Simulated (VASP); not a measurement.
Write the native input for VASP 6.6.1 that does the following.

* Task: single point
* Functional: PBE
* Potentials or basis: VASP PAW PBE potentials, release 64 (Zr_sv, Ta_pv)
* Cutoff: 500 eV
* k mesh: 12 × 12 × 6
* Occupations: gaussian, width 0.1 eV
* Spin: no spin polarisation
* Dipole correction: no
* Further INCAR settings: ALGO = Normal; EDIFF = 1e-06; NBANDS = 55

The structure of ZrTa3 lies in POSCAR:

```
ZrTa3
1.0
    4.8367463125      0.0000000000      0.0000000000
   -2.4183731562      4.1887451783      0.0000000000
    0.0000000000      0.0000000000      8.1366780343
Zr Ta
2 6
Direct
    0.3333333333      0.6666666667      0.2500000000
    0.6666666667      0.3333333333      0.7500000000
    0.0000000000      0.0000000000      0.2500000000
    0.0000000000      0.0000000000      0.7500000000
    0.3333333333      0.6666666667      0.5860147385
    0.6666666667      0.3333333333      0.0860147385
    0.3333333333      0.6666666667      0.9139852615
    0.6666666667      0.3333333333      0.4139852615
```

The input as run:

INCAR

```
PREC = Accurate ; ENCUT = 500
EDIFF = 1E-6 ; ISMEAR = 0
SIGMA = 0.1 ; LREAL = False
LASPH = True ; NELM = 120
ALGO = Normal ; ISIF = 2
LWAVE = False ; LCHARG = True
GGA = PE ; LELF = True
LVHAR = True ; NBANDS = 55
GGA_COMPAT = False
```

KPOINTS

```
regular mesh
0
Gamma
  12 12 6
```

Potentials or basis: VASP PAW PBE potentials, release 64 (Zr_sv, Ta_pv).

The run is started by

```console
$ cat potpaw_PBE.64/Zr_sv/POTCAR potpaw_PBE.64/Ta_pv/POTCAR > POTCAR
$ mpirun -np 1 vasp_std > vasp.out
```

It gave:

```yaml
Pressure: 0.0 GPa
Largest_force: 0.005 eV/Å
Band_gap_on_the_k_mesh: zero (bands 45 and 46 overlap by 0.96 eV)
```

Caveat: spin-orbit coupling is left out, which moves the levels of the heavy elements.

It took 19 min on 1 thread of Intel Xeon 8259CL, with other jobs on the host, peak memory 0.6 GiB.
